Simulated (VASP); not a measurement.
GaN, 2 atoms in the cell. The cell holds a slab with vacuum, 2 atoms: a = 3.221 Å, b = 3.221 Å, c = 28.000 Å, α = 90.00°, β = 90.00°, γ = 120.00°. 

* Program: VASP 6.6.1
* Task: single point
* Functional: LDA
* Potentials or basis: VASP PAW LDA potentials, release 64 (Ga_d, N)
* Cutoff: 520 eV
* k mesh: 12 × 12 × 1
* Occupations: gaussian, width 0.02 eV
* Spin: no spin polarisation
* Dipole correction: yes
* Further INCAR settings: ALGO = Normal; EDIFF = 1e-06; NBANDS = 16; NELMDL = -8

Potentials or basis: VASP PAW LDA potentials, release 64 (Ga_d, N).

The run is started by

```bash
$ cat potpaw_LDA.64/Ga_d/POTCAR potpaw_LDA.64/N/POTCAR > POTCAR
$ mpirun -np 1 vasp_std > vasp.out
```

Hardware: 1 thread of Intel(R) Xeon(R) Processor (Emerald Rapids), on a shared host.

Q: Estimate the wall time of this run.

A: Wall time 2.2 min on 1 thread of Intel(R) Xeon(R) Processor (Emerald Rapids) (shared host), peak memory 0.3 GiB. Counts: scf iterations 27, k points 19.
